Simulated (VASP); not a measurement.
# SiC (I-4m2) in VASP: single point with HSE06

Aim: the single point of SiC with HSE06.

Program: VASP 6.6.1. These are calculated values, not measurements. Logs are shortened: lines on timing, memory, paths and dates and some standing lists are left out, and cuts for length are marked.

### Step 1. The cell of the first run

Symmetry: I-4m2, No. 119, tetragonal system. The conventional cell has a = 3.080 Å, b = 3.080 Å, c = 4.468 Å, α = 90.00°, β = 90.00°, γ = 90.00°. Within 2.5 Å of Si (site symmetry -4m2) lie 4 C at 1.90 Å. C (site symmetry -4m2) has 4 Si at 1.90 Å within 2.5 Å.

### Step 2. Single point, HSE06 (uniaxial z strain +2.6%)

Input file POSCAR:

```
SiC
1.0
    0.0000000000      2.1780523476      2.2338104877
    2.1780523476      0.0000000000      2.2338104877
    2.1780523476      2.1780523476      0.0000000000
Si C
1 1
Direct
    0.0000000000      0.0000000000      0.0000000000
    0.2500000000      0.2500000000      0.2500000000
```

Input file INCAR.step1:

```
SYSTEM = SiC
PREC = Accurate ; ENCUT = 520
EDIFF = 1E-5 ; ISMEAR = 0
SIGMA = 0.01 ; LREAL = .False.
LASPH = .True. ; NELM = 60
ALGO = Normal ; ISIF = 2
LWAVE = .True. ; LCHARG = .False.
GGA = PE ; NBANDS = 11
```

Input file INCAR.step2:

```
SYSTEM = SiC
PREC = Accurate ; ENCUT = 520
EDIFF = 1E-6 ; ISMEAR = 0
SIGMA = 0.01 ; LREAL = .False.
LASPH = .True. ; NELM = 60
ALGO = Normal ; ISIF = 2
LWAVE = .False. ; LCHARG = .False.
GGA = PE ; LHFCALC = .True.
HFSCREEN = 0.2079 ; PRECFOCK = Normal
ISTART = 1 ; NBANDS = 11
```

Input file KPOINTS:

```
regular mesh
0
Gamma
  8 8 8
  0 0 0
```

Potentials or basis: VASP PAW PBE potentials, release 64 (Si, C).

On the command line:

```sh
$ cat potpaw_PBE.64/Si/POTCAR potpaw_PBE.64/C/POTCAR > POTCAR
$ cp INCAR.step1 INCAR
$ mpirun -np 1 vasp_std > vasp.out
$ cp INCAR.step2 INCAR
$ mpirun -np 1 vasp_std > vasp.out
```

OUTCAR:

```text
SYSTEM = SiC
   PREC = Accurate
   ENCUT = 520
   EDIFF = 1E-6
   ISMEAR = 0
   LREAL = .False.
   LASPH = .True.
   NELM = 60
   ISIF = 2
   GGA = PE
   LHFCALC = .True.
   HFSCREEN = 0.2079
   PRECFOCK = Normal
   ISTART = 1

 ion  position               nearest neighbor table
   1  0.000  0.000  0.000-   2 1.90   2 1.90   2 1.90   2 1.90
   2  0.250  0.250  0.250-   1 1.90   1 1.90   1 1.90   1 1.90

  LATTYP: Found a body centered tetragonal cell.
 ALAT       =     3.0802311695
 C/A-ratio  =     1.4504174296

  Lattice vectors:

 A1 = (  -2.1780523476,   0.0000000000,   2.2338104877)
 A2 = (   2.1780523476,   0.0000000000,   2.2338104877)
 A3 = (   0.0000000000,   2.1780523476,  -2.2338104877)

Analysis of symmetry for initial positions (statically):
=====================================================================
 Subroutine PRICEL returns:
 Original cell was already a primitive cell.

 Routine SETGRP: Setting up the symmetry group for a
 body centered tetragonal supercell.

 Subroutine GETGRP returns: Found  8 space group operations
 (whereof  8 operations were pure point group operations)
 out of a pool of 16 trial point group operations.

The static configuration has the point symmetry D_2d.

Analysis of symmetry for dynamics (positions and initial velocities):
=====================================================================
 Subroutine PRICEL returns:
 Original cell was already a primitive cell.

 Routine SETGRP: Setting up the symmetry group for a
 body centered tetragonal supercell.

 Subroutine GETGRP returns: Found  8 space group operations
 (whereof  8 operations were pure point group operations)
 out of a pool of 16 trial point group operations.

The dynamic configuration has the point symmetry D_2d.

 Subroutine INISYM returns: Found  8 space group operations
 (whereof  8 operations are pure point group operations),
 and found     1 'primitive' translations

----------------------------------------------------------------------------------------

                                     Primitive cell

  volume of cell :      21.1940

  direct lattice vectors                    reciprocal lattice vectors
     0.000000000  2.178052348  2.233810488    -0.229562894  0.229562894  0.223832775
     2.178052348  0.000000000  2.233810488     0.229562894 -0.229562894  0.223832775
     2.178052348  2.178052348  0.000000000     0.229562894  0.229562894 -0.223832775

  length of vectors
     3.119907262  3.119907262  3.080231170     0.394334066  0.394334066  0.394334066

  position of ions in fractional coordinates (direct lattice)
     0.000000000  0.000000000  0.000000000
     0.250000000  0.250000000  0.250000000

  ion indices of the primitive-cell ions
   primitive index   ion index
                 1           1
                 2           2

----------------------------------------------------------------------------------------

 KPOINTS: regular mesh

Automatic generation of k-mesh.
 Grid dimensions read from file:
 generate k-points for:    8    8    8

 Generating k-lattice:

  Cartesian coordinates                     Fractional coordinates (reciprocal lattice)
    -0.028695362  0.028695362  0.027979097     0.125000000  0.000000000  0.000000000
     0.028695362 -0.028695362  0.027979097     0.000000000  0.125000000  0.000000000
     0.028695362  0.028695362 -0.027979097     0.000000000  0.000000000  0.125000000

  Length of vectors
     0.049291758  0.049291758  0.049291758

  Shift w.r.t. Gamma in fractional coordinates (k-lattice)
     0.000000000  0.000000000  0.000000000

 Subroutine IBZKPT returns following result:
 ===========================================

 Found     59 irreducible k-points:

 Following reciprocal coordinates:
            Coordinates               Weight
  0.000000  0.000000  0.000000      1.000000
  0.125000  0.000000  0.000000      8.000000
  0.250000  0.000000  0.000000      8.000000
  0.375000 -0.000000  0.000000      8.000000
  0.500000  0.000000  0.000000      4.000000
  0.125000  0.125000  0.000000      2.000000
[... 16 lines left out ...]
  0.250000  0.000000  0.125000     16.000000
  0.375000  0.000000  0.125000     16.000000
 [... further k-points ...]
   k-points           NKPTS =     59   k-points in BZ     NKDIM =    512   number of bands    NBANDS=     11
   number of dos      NEDOS =    301   number of ions     NIONS =      2
   total plane-waves  NPLWV =  13824
   dimension x,y,z NGX =    24 NGY =   24 NGZ =   24
   dimension x,y,z NGXF=    48 NGYF=   48 NGZF=   48
   ions per type =               1   1
   NGX,Y,Z   is equivalent  to a cutoff of  12.79, 12.79, 12.95 a.u.
   NGXF,Y,Z  is equivalent  to a cutoff of  25.58, 25.58, 25.91 a.u.
 SYSTEM =  SiC
   PREC   = accura    normal or accurate (medium, high low for compatibility)
   ISTART =      1    job   : 0-new  1-cont  2-samecut
   ICHARG =      0    charge: 1-file 2-atom 10-const
   ISPIN  =      1    spin polarized calculation?
   LNONCOLLINEAR =      F non collinear calculations
   LSORBIT =      F    spin-orbit coupling
   LASPH  =      T    aspherical Exc in radial PAW
   ENCUT  =  520.0 eV  38.22 Ry    6.18 a.u.   5.80  5.80  5.73*2*pi/ulx,y,z
   NELM   =     60;   NELMIN=  2; NELMDL=  0     # of ELM steps
   EDIFF  = 0.1E-05   stopping-criterion for ELM
   LREAL  =      F    real-space projection
   EDIFFG = 0.1E-04   stopping-criterion for IOM
   NSW    =      0    number of steps for IOM
   IBRION =     -1    ionic relax: 0-MD 1-quasi-New 2-CG
   NFREE  =      0    steps in history (QN), initial steepest desc. (CG)
   ISIF   =      2    stress and relaxation
   ISYM   =      3    0-nonsym 1-usesym 2-fastsym
   POTIM  = 0.5000    time-step for ionic-motion
   TEBEG  =    0.0;   TEEND  =   0.0 temperature during run
   PSTRESS=    0.0 pullay stress
   NELECT =       8.0000    total number of electrons
   NUPDOWN=      -1.0000    fix difference up-down
   EMIN   =  10.00;   EMAX   =-10.00  energy-range for DOS
   EFERMI =   0.00;   METHOD = LEGACY
   ISMEAR =     0;   SIGMA  =   0.01  broadening in eV -4-tet -1-fermi 0-gaus
   EFERMI_NEDOS =   21; number of points for ismear=-14 and -15
   IALGO  =     38    algorithm
   IMIX   =      1    mixing-type and parameters
     AMIX     =   0.40;   BMIX     =  1.00
     AMIX_MAG =   1.60;   BMIX_MAG =  1.00
  volume/ion in A,a.u.               =      10.60        71.51
  Fermi-wavevector in a.u.,A,eV,Ry     =   1.183134  2.235799 19.045510  1.399805
  Thomas-Fermi vector in A             =   2.319374
   LORBIT       =      0    0 simple, 1 ext, 2 COOP (PROOUT), +10 PAW based schemes
   GGA     = PE    functional components
   LHFCALC =     T    Hartree Fock is set to
   PRECFOCK=normal    Normal, Fast or Accurate (Low or Medium for compatibility)
   ENCUT4O =  -1.0   cutoff for four orbital integrals eV
   NKREDX  =     1    reduce k-point grid by
   NKREDY  =     1    reduce k-point grid by
   NKREDZ  =     1    reduce k-point grid by
   AEXX    =    0.2500 exact exchange contribution
   HFSCREEN=    0.2079 screening length (either q_TF or 0.3 A-1)
   HFSCREENC=   0.2079 screening length for correlation (either q_TF or 0.3 A-1)
   ENCUTFOCK=  -1.0 apply spherical cutoff to Coloumb kernel
   IVDW    =     0    specifies the selected vdW correction
   LEPSILON=     F    determine dielectric tensor
   LRPA    =     F    only Hartree local field effects (RPA)
 non-spin polarized calculation
 Gauss-broadening in eV      SIGMA  =   0.01
  energy-cutoff  :      520.00
  volume of cell :       21.19
 maximum number of plane-waves:       588
  NGX = 18; NGY = 18; NGZ = 18

 number of electron       8.0000001 magnetization

 Free energy of the ion-electron system (eV)
  ---------------------------------------------------
  ext. energy  EPLUGINS =         0.00000000
  ---------------------------------------------------
  free energy    TOTEN  =       -17.40143605 eV

  energy without entropy =      -17.40143605  energy(sigma->0) =      -17.40143605

 E-fermi :   7.4662     XC(G=0):  -9.2777

 val. band max:        7.2967235481   @ k =   0.0000   0.0000   0.0000
 cond. band min:       9.4053203269   @ k =   0.5000   0.0000   0.5000
 fundamental gap:      2.1085967787
 Fermi energy:         7.4661939281

 k-point     1 :       0.0000    0.0000    0.0000
  band No.  band energies     occupation
      1      -9.5561      2.00000
      2       7.1129      2.00000
      3       7.2967      2.00000
      4       7.2967      2.00000
      5      14.4603      0.00000
      6      15.6197      0.00000
      7      15.6197      0.00000
      8      15.6878      0.00000
      9      22.7309      0.00000
     10      23.5576      0.00000
     11      24.8196      0.00000

 k-point     2 :       0.1250    0.0000    0.0000
  band No.  band energies     occupation
      1      -9.2311      2.00000
      2       5.6309      2.00000
      3       6.9417      2.00000
      4       7.0979      2.00000
      5      14.7212      0.00000
      6      15.9826      0.00000
      7      16.0199      0.00000
      8      16.2471      0.00000
      9      21.5545      0.00000
     10      22.1594      0.00000
     11      24.5835      0.00000

 k-point     3 :       0.2500    0.0000    0.0000
  band No.  band energies     occupation
      1      -8.2819      2.00000
      2       2.5781      2.00000
      3       6.4577      2.00000
      4       6.6936      2.00000
      5      14.1914      0.00000
      6      16.2037      0.00000
      7      16.4167      0.00000
      8      17.8910      0.00000
      9      21.6114      0.00000
     10      21.7685      0.00000
     11      23.6461      0.00000
[... 267 lines left out ...]
 k-point    23 :       0.2500    0.0000    0.1250
  band No.  band energies     occupation
      1      -8.3665      2.00000
      2       3.6304      2.00000
      3       5.8271      2.00000
      4       6.2116      2.00000
      5      13.9353      0.00000
      6      15.9617      0.00000
      7      17.0878      0.00000
      8      17.5880      0.00000
      9      20.2594      0.00000
     10      23.4220      0.00000
     11      25.6635      0.00000

 k-point    24 :       0.3750    0.0000    0.1250
  band No.  band energies     occupation
      1      -7.0697      2.00000
      2       0.6902      2.00000
      3       5.4389      2.00000
      4       5.6558      2.00000
      5      13.6078      0.00000
      6      16.0119      0.00000
      7      17.2177      0.00000
      8      17.8793      0.00000
      9      21.7460      0.00000
     10      24.9295      0.00000
     11      25.5709      0.00000

 [... further k-points ...]

------------------------ aborting loop because EDIFF is reached ----------------------------------------

  FORCE on cell =-STRESS in cart. coord.  units (eV):
  Direction    XX          YY          ZZ          XY          YZ          ZX
  --------------------------------------------------------------------------------------
  -------------------------------------------------------------------------------------
  Total       -0.6053851     -0.6053851     -1.5752492      0.0000000      0.0000000      0.0000000
  in kB      -45.7645653    -45.7645653   -119.0822160      0.0000000      0.0000000      0.0000000
  external PRESSURE =     -70.2037822 kB  Pullay stress =       0.0000000 kB

 VOLUME and BASIS-vectors are now :
 -----------------------------------------------------------------------------
  energy-cutoff  :      520.00
  volume of cell :       21.19
      direct lattice vectors                 reciprocal lattice vectors
     0.000000000  2.178052348  2.233810488    -0.229562894  0.229562894  0.223832775
     2.178052348  0.000000000  2.233810488     0.229562894 -0.229562894  0.223832775
     2.178052348  2.178052348  0.000000000     0.229562894  0.229562894 -0.223832775

 POSITION                                       TOTAL-FORCE (eV/Angst)
 -----------------------------------------------------------------------------------
      0.00000      0.00000      0.00000         0.000000     -0.000000      0.000000
      1.08903      1.08903      1.11691        -0.000000      0.000000     -0.000000
 -----------------------------------------------------------------------------------
    total drift:                               -0.000000     -0.000000      0.000000

  FREE ENERGIE OF THE ION-ELECTRON SYSTEM (eV)
  ---------------------------------------------------
  free  energy   TOTEN  =       -17.4014360484 eV

  energy  without entropy=      -17.4014360484  energy(sigma->0) =      -17.40143605
```

It took 34 min on 1 thread of AMD EPYC 7R13 (Zen 3), shared host; peak memory 0.23 GiB.

What came out:

```yaml
Free_energy: -17.4014 eV
Pressure: -7.0 GPa
Band_gap_on_the_k_mesh: 2.11 eV (least direct gap 5.66 eV)
```

Levels at points of the mesh, in eV from the valence-band top:
```csv
k point,band 1,band 2,band 3,band 4,band 5,band 6,band 7,band 8,band 9
"(0.00, 0.00, 0.00)",-16.85,-0.18,0.00,0.00,7.16,8.32,8.32,8.39,15.43
"(0.50, 0.00, 0.00)",-13.10,-9.27,-1.38,-1.05,6.27,8.18,8.51,11.36,17.46
"(0.50, 0.50, 0.00)",-11.70,-8.74,-3.32,-3.32,2.34,5.51,15.65,15.65,16.07
"(0.50, 0.00, 0.50)",-11.49,-8.41,-3.62,-3.58,2.11,5.06,15.12,15.94,16.44
```

Caveat: the cell differs from its parent crystal (uniaxial z strain +2.6%); the stress differs along the axes, from -12 to -5 GPa; the PAW data sets were made with another functional, which shifts forces and pressure a little. A k mesh can miss the band edges.
